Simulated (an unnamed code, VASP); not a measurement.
## Re in VASP and in the unnamed code

INCAR

```
SYSTEM = Re
PREC = Accurate
ENCUT = 600
EDIFF = 1E-7
ISMEAR = 0
SIGMA = 0.1
LREAL = .False.
LASPH = .True.
NELM = 120
ALGO = Normal
ISIF = 3
LWAVE = .False.
LCHARG = .False.
GGA = PE
IBRION = 2
NSW = 90
EDIFFG = -0.04
GGA_COMPAT = .False.
NELMIN = 4
```

Contents of KPOINTS:

```
regular mesh
0
Gamma
  8 8 8
  0 0 0
```

Contents of POSCAR:

```
Re
1.0
   -2.4064138552      2.4064138552      1.3127431791
    2.4064138552     -2.4064138552      1.3127431791
    2.4064138552      2.4064138552     -1.3127431791
Re
2
Direct
    0.0000000000      0.0000000000      0.0000000000
    0.7500000000      0.2500000000      0.5000000000
```

Input for the unnamed code:

```yaml
crystal:
  lattice:
    - [-2.4064138552, 2.4064138552, 1.3127431791]
    - [2.4064138552, -2.4064138552, 1.3127431791]
    - [2.4064138552, 2.4064138552, -1.3127431791]
  atoms:
    - { symbol: Re, position: [0.0, 0.0, 0.0] }
    - { symbol: Re, position: [0.75, 0.25, 0.5] }
basis:
  ecutwfc: 420
kpoints:
  mp_grid: { grid: [8, 8, 8] }
hamiltonian:
  xc: pbe
scf:
  occupations: { method: gaussian, width: 0.1 }
  lower_state_search: "off"
output:
  forces: true
  stress: true
  eigenvalues: true
relax:
  adjacent_minimum: "off"
  f_tol: 0.04
  max_steps: 70
  cell: { stress_tol: 0.4 }
```

Alike in both runs: task relaxation of cell and atoms; functional PBE; k mesh 8 × 8 × 8; occupations gaussian, width 0.1 eV; no spin polarisation.

```csv
,VASP,unnamed code
version,VASP 6.6.1,unnamed code
potentials or method,"VASP PAW PBE potentials, release 64 (Re)","scalar-relativistic, plane waves, PAW"
plane-wave cutoff (eV),600,420
valence electrons in the cell,14,30
```

The unnamed code gave:

| Item | Value |
| --- | --- |
| gap on the k mesh at the Fermi level, each at its own relaxed structure (eV) | none |
| relaxed volume (Å³/atom) | 16.49 |
| relaxed length of the cell vector where the two differ most in proportion (Å) | 3.785 |

Task: Estimate VASP's values.

Result: gap on the k mesh at the Fermi level, each at its own relaxed structure (eV): none; relaxed volume (Å³/atom): 16.44; relaxed length of the cell vector where the two differ most in proportion (Å): 3.780.

A gap of «none» marks a metal or a gap that the smearing closes. VASP's potentials hold 14 valence electrons a cell and the unnamed code's 30, so a difference there can come from the potentials and not from the codes.

Spin-orbit coupling is off throughout.
